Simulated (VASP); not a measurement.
A run of VASP 6.6.1 is set up as follows.

INCAR

```
PREC = Accurate
ENCUT = 520
EDIFF = 1E-6
ISMEAR = 0
SIGMA = 0.15
LREAL = False
LASPH = True
NELM = 80
ALGO = Normal
ISIF = 2
LWAVE = False
LCHARG = True
GGA = PS
LELF = True
LVHAR = True
NBANDS = 28
```

The input KPOINTS:

```
regular mesh
0
Gamma
  18 18 8
```

File POSCAR:

```
V2N3
1.0
    2.7797869938      0.0000000000      0.0000000000
   -1.3898934969      2.4073661537      0.0000000000
    0.0000000000      0.0000000000      6.1963538749
V N
2 3
Direct
    0.6666666667      0.3333333333      0.3021155180
    0.3333333333      0.6666666667      0.6978844820
    0.0495121556      0.0990243113      0.5293930618
    0.0000000000      0.0000000000      0.1074399115
    0.0000000000      0.0000000000      0.8925600885
```

Potentials or basis: VASP PAW PBE potentials, release 64 (V_sv, N).

Run with:

```bash
$ cat potpaw_PBE.64/V_sv/POTCAR potpaw_PBE.64/N/POTCAR > POTCAR
$ mpirun -np 1 vasp_std > vasp.out
```

**Question.** What does it give for the band gap on the k mesh?

**Answer.** Zero (an odd number of electrons rules out a gap without spin polarisation).

**Question.** Estimate the pressure.

**Answer.** 10.3 GPa.

**Question.** What does it give for the largest force?

**Answer.** 6.544 eV/Å.

Stress tensor (GPa, compression positive):
```
 1.25  0.00  0.00
 0.00 17.28  9.18
 0.00  9.18 12.24
```

Caveat: the cell differs from its parent crystal (atom 3 (N) moved -0.300 Å towards its neighbour atom 1 (V) at 2.020 Å); the stress differs along the axes, from 1 to 17 GPa; the PAW data sets were made with another functional, which shifts forces and pressure a little; the run has no spin polarisation.

The PBEsol single point behind this (5 atoms in its input) took 5.2 min on one MPI rank of Intel Xeon 6975P-C (Granite Rapids). The host was shared with other jobs.
